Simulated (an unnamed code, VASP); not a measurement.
**Ir2Rh3: VASP beside the unnamed code**

```xyz
10
Lattice="2.7512 0.0000 0.0000 -1.3756 2.3826 0.0000 0.0000 0.0000 21.8515" Properties=species:S:1:pos:R:3 pbc="T T T"
Ir    0.0000    1.5884   19.6576
Ir    0.0000    1.5884    2.1939
Ir    0.0000    1.5884   10.9257
Ir    1.3756    0.7942    0.0000
Rh    0.0000    1.5884    6.5676
Rh    0.0000    1.5884   15.2839
Rh    1.3756    0.7942   17.4717
Rh    1.3756    0.7942    4.3798
Rh    1.3756    0.7942    8.7557
Rh    1.3756    0.7942   13.0957
```

Alike in both runs: functional PBE; k mesh 6 × 6 × 1; occupations gaussian, width 0.1 eV; no spin polarisation.

The unnamed code relaxed the structure, and its values are those at the end. VASP's run is a single point on that final structure, the one shown.

```csv
,VASP,unnamed code
version,VASP 6.6.1,unnamed code
potentials or method,"VASP PAW PBE potentials, release 64 (Ir, Rh_pv)","scalar-relativistic, plane waves, PAW"
plane-wave cutoff (eV),500,420
valence electrons in the cell,126,170
```

```csv
,VASP,unnamed code,unnamed code less VASP
gap on the k mesh at the Fermi level (eV),none,none,-
pressure (GPa),0.2,0.0,-0.24
rms of the force components (eV/Å),0.013,0.001,-0.0120
```

A gap of «none» marks a metal or a gap that the smearing closes. VASP's potentials hold 126 valence electrons a cell and the unnamed code's 170, so a difference there can come from the potentials and not from the codes.

The k mesh is coarse, so the values compare programs but aren't converged. Neither program's run includes spin-orbit coupling.

How long it took:

- unnamed code: 16 s of wall time on 4 threads of an AMD EPYC 7R43 (Zen 3), started by `dft run input.yaml --threads 4 --pin off --max-ram 8192MiB --backend cpu --events-out ev --progress --plain --runs-dir out`.

Each time is that of a single run on a shared host, so it is rough. The unnamed code's time covers its whole relaxation, of 6 steps. The unnamed code was a development build. These times show the scale of the cost.
